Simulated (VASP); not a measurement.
# BN in VASP: settings compared

BN is run at these levels: PBEsol, r2SCAN; tasks: single point.

All numbers are computed with VASP 6.6.1; they aren't measurements. Logs are shortened: lines on timing, memory, paths and dates and some standing lists are left out, and cuts for length are marked.

### 1 The cell of the first run

The cell holds a slab with vacuum, 2 atoms: a = 2.604 Å, b = 2.604 Å, c = 15.000 Å, α = 90.00°, β = 90.00°, γ = 120.00°.

### 2 Single point, PBEsol

Input file INCAR:

```
PREC = Accurate ; ENCUT = 520
EDIFF = 1E-6 ; ISMEAR = -1
SIGMA = 0.05 ; LREAL = F
LASPH = T ; NELM = 120
ALGO = Normal ; ISIF = 2
LWAVE = F ; LCHARG = F
GGA = PS ; NBANDS = 11
GGA_COMPAT = F ; NELMDL = -8
```

Input file KPOINTS:

```
Automatic mesh
0
Gamma
  9 9 1
```

Input file POSCAR:

```
BN
1.0
    2.6037823707      0.0000000000      0.0000000000
   -1.3018911854      2.2549416790      0.0000000000
    0.0000000000      0.0000000000     15.0000000000
B N
1 1
Direct
    0.3333330000      0.6666670000      0.5000000000
    0.6666670000      0.3333330000      0.5000000000
```

Potentials or basis: VASP PAW PBE potentials, release 64 (B, N).

Launch:

```bash
cat potpaw_PBE.64/B/POTCAR potpaw_PBE.64/N/POTCAR > POTCAR
mpirun -np 1 vasp_std > vasp.out
```

OUTCAR:

```text
PREC = Accurate
   ENCUT = 520
   EDIFF = 1E-6
   ISMEAR = -1
   LREAL = F
   LASPH = T
   NELM = 120
   ISIF = 2
   GGA = PS
   NELMDL = -8

 ion  position               nearest neighbor table
   1  0.333  0.667  0.500-   2 1.50   2 1.50   2 1.50
   2  0.667  0.333  0.500-   1 1.50   1 1.50   1 1.50

  LATTYP: Found a hexagonal cell.
 ALAT       =     2.6037823707
 C/A-ratio  =     5.7608501266

  Lattice vectors:

 A1 = (   2.6037823707,   0.0000000000,   0.0000000000)
 A2 = (  -1.3018911854,   2.2549416790,   0.0000000000)
 A3 = (   0.0000000000,   0.0000000000,  15.0000000000)

Analysis of symmetry for initial positions (statically):
=====================================================================
 Subroutine PRICEL returns:
 Original cell was already a primitive cell.

 Routine SETGRP: Setting up the symmetry group for a
 hexagonal supercell.

 Subroutine GETGRP returns: Found 12 space group operations
 (whereof 12 operations were pure point group operations)
 out of a pool of 24 trial point group operations.

The static configuration has the point symmetry D_3h.

Analysis of symmetry for dynamics (positions and initial velocities):
=====================================================================
 Subroutine PRICEL returns:
 Original cell was already a primitive cell.

 Routine SETGRP: Setting up the symmetry group for a
 hexagonal supercell.

 Subroutine GETGRP returns: Found 12 space group operations
 (whereof 12 operations were pure point group operations)
 out of a pool of 24 trial point group operations.

The dynamic configuration has the point symmetry D_3h.

 Subroutine INISYM returns: Found 12 space group operations
 (whereof 12 operations are pure point group operations),
 and found     1 'primitive' translations

----------------------------------------------------------------------------------------

                                     Primitive cell

  volume of cell :      88.0707

  direct lattice vectors                    reciprocal lattice vectors
     2.603782371  0.000000000  0.000000000     0.384056675  0.221735225  0.000000000
    -1.301891185  2.254941679  0.000000000     0.000000000  0.443470450  0.000000000
     0.000000000  0.000000000 15.000000000     0.000000000  0.000000000  0.066666667

  length of vectors
     2.603782371  2.603782371 15.000000000     0.443470450  0.443470450  0.066666667

  position of ions in fractional coordinates (direct lattice)
     0.333333000  0.666667000  0.500000000
     0.666667000  0.333333000  0.500000000

  ion indices of the primitive-cell ions
   primitive index   ion index
                 1           1
                 2           2

----------------------------------------------------------------------------------------

 KPOINTS: Automatic mesh

Automatic generation of k-mesh.
 Grid dimensions read from file:
 generate k-points for:    9    9    1

 Generating k-lattice:

  Cartesian coordinates                     Fractional coordinates (reciprocal lattice)
     0.042672964  0.024637247  0.000000000     0.111111111  0.000000000  0.000000000
     0.000000000  0.049274494  0.000000000     0.000000000  0.111111111  0.000000000
     0.000000000  0.000000000  0.066666667     0.000000000  0.000000000  1.000000000

  Length of vectors
     0.049274494  0.049274494  0.066666667

  Shift w.r.t. Gamma in fractional coordinates (k-lattice)
     0.000000000  0.000000000  0.000000000

 Subroutine IBZKPT returns following result:
 ===========================================

 Found     12 irreducible k-points:

 Following reciprocal coordinates:
            Coordinates               Weight
  0.000000  0.000000  0.000000      1.000000
  0.111111  0.000000  0.000000      6.000000
  0.222222  0.000000  0.000000      6.000000
  0.333333  0.000000  0.000000      6.000000
  0.444444  0.000000  0.000000      6.000000
  0.111111  0.111111  0.000000      6.000000
  0.222222  0.111111  0.000000     12.000000
  0.333333  0.111111  0.000000     12.000000
  0.444444  0.111111  0.000000      6.000000
  0.222222  0.222222  0.000000      6.000000
  0.333333  0.222222  0.000000     12.000000
  0.333333  0.333333  0.000000      2.000000
   k-points           NKPTS =     12   k-points in BZ     NKDIM =     12   number of bands    NBANDS=     11
   number of dos      NEDOS =    301   number of ions     NIONS =      2
   total plane-waves  NPLWV =  44800
   dimension x,y,z NGX =    20 NGY =   20 NGZ =  112
   dimension x,y,z NGXF=    40 NGYF=   40 NGZF=  224
   ions per type =               1   1
   NGX,Y,Z   is equivalent  to a cutoff of  12.77, 12.77, 12.41 a.u.
   NGXF,Y,Z  is equivalent  to a cutoff of  25.54, 25.54, 24.83 a.u.
 SYSTEM =  unknown system
   PREC   = accura    normal or accurate (medium, high low for compatibility)
   ISTART =      0    job   : 0-new  1-cont  2-samecut
   ICHARG =      2    charge: 1-file 2-atom 10-const
   ISPIN  =      1    spin polarized calculation?
   LNONCOLLINEAR =      F non collinear calculations
   LSORBIT =      F    spin-orbit coupling
   LASPH  =      T    aspherical Exc in radial PAW
   ENCUT  =  520.0 eV  38.22 Ry    6.18 a.u.   4.84  4.84 27.89*2*pi/ulx,y,z
   NELM   =    120;   NELMIN=  2; NELMDL= -8     # of ELM steps
   EDIFF  = 0.1E-05   stopping-criterion for ELM
   LREAL  =      F    real-space projection
   EDIFFG = 0.1E-04   stopping-criterion for IOM
   NSW    =      0    number of steps for IOM
   IBRION =     -1    ionic relax: 0-MD 1-quasi-New 2-CG
   NFREE  =      0    steps in history (QN), initial steepest desc. (CG)
   ISIF   =      2    stress and relaxation
   ISYM   =      2    0-nonsym 1-usesym 2-fastsym
   POTIM  = 0.5000    time-step for ionic-motion
   TEBEG  =    0.0;   TEEND  =   0.0 temperature during run
   PSTRESS=    0.0 pullay stress
   NELECT =       8.0000    total number of electrons
   NUPDOWN=      -1.0000    fix difference up-down
   EMIN   =  10.00;   EMAX   =-10.00  energy-range for DOS
   EFERMI =   0.00;   METHOD = LEGACY
   ISMEAR =    -1;   SIGMA  =   0.05  broadening in eV -4-tet -1-fermi 0-gaus
   EFERMI_NEDOS =   21; number of points for ismear=-14 and -15
   IALGO  =     38    algorithm
   IMIX   =      4    mixing-type and parameters
     AMIX     =   0.40;   BMIX     =  1.00
     AMIX_MAG =   1.60;   BMIX_MAG =  1.00
  volume/ion in A,a.u.               =      44.04       297.17
  Fermi-wavevector in a.u.,A,eV,Ry     =   0.735915  1.390678  7.368522  0.541571
  Thomas-Fermi vector in A             =   1.829228
   LORBIT       =      0    0 simple, 1 ext, 2 COOP (PROOUT), +10 PAW based schemes
   GGA     = PS    functional components
   LHFCALC =     F    Hartree Fock is set to
   AEXX    =    0.0000 exact exchange contribution
   IVDW    =     0    specifies the selected vdW correction
   LEPSILON=     F    determine dielectric tensor
   LRPA    =     F    only Hartree local field effects (RPA)
 non-spin polarized calculation
  energy-cutoff  :      520.00
  volume of cell :       88.07
 maximum number of plane-waves:      2403
 NGX is ok and might be reduce to    20
   NGX =  9   NGY =  9   NGZ = 55

 number of electron       7.9999999 magnetization

 Free energy of the ion-electron system (eV)
  ---------------------------------------------------
  ext. energy  EPLUGINS =         0.00000000
  ---------------------------------------------------
  free energy    TOTEN  =       -18.10365890 eV

  energy without entropy =      -18.10365890  energy(sigma->0) =      -18.10365890

 E-fermi :  -3.3001     XC(G=0):  -2.7399

 val. band max:       -4.3060370829   @ k =   0.3333   0.3333   0.0000
 cond. band min:       0.0341653375   @ k =   0.3333   0.3333   0.0000
 fundamental gap:      4.3402024204
 Fermi energy:        -3.3000883094

 k-point     1 :       0.0000    0.0000    0.0000
  band No.  band energies     occupation
      1     -21.2598      2.00000
      2      -9.0190      2.00000
      3      -5.7425      2.00000
      4      -5.7424      2.00000
      5       0.5738      0.00000
      6       1.6612      0.00000
      7       2.1002      0.00000
      8       3.9518      0.00000
      9       4.3302      0.00000
     10       6.2932      0.00000
     11       6.2933      0.00000

 k-point     2 :       0.1111    0.0000    0.0000
  band No.  band energies     occupation
      1     -21.0423      2.00000
      2      -8.7297      2.00000
      3      -6.6612      2.00000
      4      -6.1355      2.00000
      5       0.9616      0.00000
      6       1.9960      0.00000
      7       2.4715      0.00000
      8       4.2249      0.00000
      9       4.7006      0.00000
     10       6.1270      0.00000
     11       6.5548      0.00000

 k-point     3 :       0.2222    0.0000    0.0000
  band No.  band energies     occupation
      1     -20.4158      2.00000
      2      -8.7210      2.00000
      3      -7.8890      2.00000
      4      -6.9764      2.00000
      5       2.0236      0.00000
      6       2.8751      0.00000
      7       3.5451      0.00000
      8       4.4759      0.00000
      9       5.2330      0.00000
     10       6.1085      0.00000
     11       6.3868      0.00000
[... 99 lines left out ...]
 k-point    11 :       0.3333    0.2222    0.0000
  band No.  band energies     occupation
      1     -18.2681      2.00000
      2     -12.0316      2.00000
      3     -10.1659      2.00000
      4      -4.7855      2.00000
      5       0.3890      0.00000
      6       6.7628      0.00000
      7       7.8102      0.00000
      8       8.1381      0.00000
      9       9.0129      0.00000
     10       9.3909      0.00000
     11       9.9789      0.00000

 k-point    12 :       0.3333    0.3333    0.0000
  band No.  band energies     occupation
      1     -17.9862      2.00000
      2     -11.6296      2.00000
      3     -11.3059      2.00000
      4      -4.3060      2.00000
      5       0.0342      0.00000
      6       7.6289      0.00000
      7       8.0269      0.00000
      8       9.6031      0.00000
      9      10.3861      0.00000
     10      11.1991      0.00000
     11      11.7539      0.00000

------------------------ aborting loop because EDIFF is reached ----------------------------------------

  FORCE on cell =-STRESS in cart. coord.  units (eV):
  Direction    XX          YY          ZZ          XY          YZ          ZX
  --------------------------------------------------------------------------------------
  -------------------------------------------------------------------------------------
  Total       -4.3194591     -4.3194591     -0.0169947      0.0000000      0.0000000     -0.0000000
  in kB      -78.5793970    -78.5793970     -0.3091664      0.0000000      0.0000000     -0.0000000
  external PRESSURE =     -52.4893201 kB  Pullay stress =       0.0000000 kB

 VOLUME and BASIS-vectors are now :
 -----------------------------------------------------------------------------
  energy-cutoff  :      520.00
  volume of cell :       88.07
      direct lattice vectors                 reciprocal lattice vectors
     2.603782371  0.000000000  0.000000000     0.384056675  0.221735225  0.000000000
    -1.301891185  2.254941679  0.000000000     0.000000000  0.443470450  0.000000000
     0.000000000  0.000000000 15.000000000     0.000000000  0.000000000  0.066666667

 POSITION                                       TOTAL-FORCE (eV/Angst)
 -----------------------------------------------------------------------------------
     -0.00000      1.50330      7.50000         0.000000      0.000000      0.000000
      1.30189      0.75165      7.50000        -0.000000      0.000000      0.000000
 -----------------------------------------------------------------------------------
    total drift:                               -0.000837      0.000483      0.000000

  FREE ENERGIE OF THE ION-ELECTRON SYSTEM (eV)
  ---------------------------------------------------
  free  energy   TOTEN  =       -18.1036588999 eV

  energy  without entropy=      -18.1036588998  energy(sigma->0) =      -18.10365890
```

It took 22 s on 1 thread of AMD EPYC 7R43 (Zen 3), shared host; peak memory 0.15 GiB.

What came out:

| Property | Result |
| --- | --- |
| Free energy | -18.1037 eV |
| Band gap on the k mesh | 4.34 eV, direct |

Levels at points of the mesh, in eV from the valence-band top:
| k point | band 2 | band 3 | band 4 | band 5 | band 6 | band 7 |
| --- | --- | --- | --- | --- | --- | --- |
| (0.00, 0.00, 0.00) | -4.71 | -1.44 | -1.44 | 4.88 | 5.97 | 6.41 |

Caveat: the PAW data sets were made with another functional, which shifts forces and pressure a little.

(Part 1 of 2 ends here.)
